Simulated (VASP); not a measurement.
Crystal: MgSnO2.

```
Mg Sn O
1.0
     3.70000    0.00000    0.00000
     0.00000    3.70000    0.00000
     0.00000    0.00000    4.40000
Mg Sn O
1 1 2
Direct
  0.50000 0.50000 0.80000
  0.00000 0.00000 0.28000
  0.00000 0.50000 0.00000
  0.50000 0.00000 0.00000
```

| Item | Value |
| --- | --- |
| Program | VASP 6.6.1 |
| Task | relaxation of cell and atoms |
| Functional | PBE |
| Potentials or basis | VASP PAW PBE potentials, release 64 (Mg, Sn_d, O) |
| Cutoff | 600 eV |
| k mesh | 4 × 4 × 3 |
| Occupations | gaussian, width 0.15 eV |
| Spin | no spin polarisation |

At the start: pressure 1.0 GPa; volume 15.06 Å³/atom.

**Question.** Where does the relaxation end?

**Answer.** Over 17 steps the energy falls by 179.0 meV/atom and the volume is 19.65 Å³/atom (+30.5 %); space group P4mm (No. 99, to 0.1 Å) before and after.

The path:
| step | energy change (eV) | largest force (eV/Å) | pressure (GPa) | volume (Å³) |
| --- | --- | --- | --- | --- |
| 1 | 0.0000 | 2.7193 | 1.00 | 60.24 |
| 2 | -0.3897 | 0.9882 | 4.04 | 61.00 |
| 3 | -0.3975 | 0.8318 | 4.74 | 61.13 |
| 4 | -0.5258 | 0.8891 | -0.97 | 65.64 |
| 5 | -0.5322 | 0.8970 | -2.22 | 66.90 |
| 6 | -0.6235 | 0.3283 | -0.41 | 67.36 |
| 7 | -0.6425 | 0.2164 | 0.79 | 67.66 |
| 8 | -0.6426 | 0.2162 | 0.87 | 67.69 |
| 9 | -0.6587 | 0.1838 | 0.56 | 68.91 |
| 10 | -0.6906 | 0.1094 | -0.10 | 72.61 |
| 11 | -0.6955 | 0.3214 | -0.62 | 80.13 |
| 12 | -0.7012 | 0.2124 | -0.45 | 77.49 |
| 13 | -0.7099 | 0.2461 | 0.78 | 78.15 |
| 14 | -0.7116 | 0.2201 | 0.43 | 77.98 |
| 15 | -0.7118 | 0.2512 | -0.94 | 79.51 |
| 16 | -0.7143 | 0.0921 | -0.29 | 78.76 |
| 17 | -0.7159 | 0.0714 | 0.00 | 78.60 |

Final structure:
```xyz
4
Lattice="3.8991 0.0000 0.0000 0.0000 3.8991 0.0000 0.0000 0.0000 5.1700" Properties=species:S:1:pos:R:3 pbc="T T T"
Mg    1.9495    1.9495    4.6471
Sn    0.0000    3.8991    1.0407
O     3.8991    1.9495    5.1179
O     1.9495    3.8991    5.1179
```

Caveat: the k points lie up to 0.41 Å⁻¹ apart in the final cell; the volume moved by over 15 % at a fixed basis, so the end points are rough; the relaxation stopped at a loose force limit of 0.08 eV/Å, so its end isn't a converged minimum.

Timing: the PBE cell relaxation behind this (4 atoms in its input) took 5.9 min of wall time on one MPI rank of Intel Xeon 8259CL. Launch command: `mpirun -np 1 vasp_std > vasp.out`. The host was shared, so the time is rough.
